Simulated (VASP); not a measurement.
Here is a VASP 6.6.1 calculation.

INCAR

```
PREC = Accurate
ENCUT = 400
EDIFF = 1E-8
ISMEAR = -1
SIGMA = 0.03
LREAL = False
LASPH = True
NELM = 120
ALGO = Normal
ISIF = 2
LWAVE = False
LCHARG = False
GGA = CA
LEFG = True
NBANDS = 12
GGA_COMPAT = False
```

KPOINTS

```
Automatic mesh
0
Gamma
  12 12 7
```

File POSCAR:

```
Sb
1.0
    3.3690001795      0.0000000000      0.0000000000
   -1.6845000898      2.9176397408      0.0000000000
    0.0000000000      0.0000000000      5.4366000000
Sb
2
Direct
    0.3333333333      0.6666666667      0.2500000000
    0.6666666667      0.3333333333      0.7500000000
```

Potentials or basis: VASP PAW LDA potentials, release 64 (Sb).

Launch:

```bash
$ cat potpaw_LDA.64/Sb/POTCAR > POTCAR
$ mpirun -np 1 vasp_std > vasp.out
```

(1) Estimate the band gap on the k mesh.

(2) Estimate the pressure.

## Answers

(1) zero (bands 5 and 6 overlap by 6.91 eV).

(2) -2.5 GPa.

Caveat: the cell differs from its parent crystal (zz strain of +2 %); without QUAD_EFG the Cq values of the log hold for a quadrupole moment of 1 mb, not for the nuclei; spin-orbit coupling is left out, which moves the levels of the heavy elements.

The VASP run behind this (2 atoms in its input) needed 18 s (wall time) on one MPI rank of Intel Xeon 8481C. The host was shared, so the time is rough.
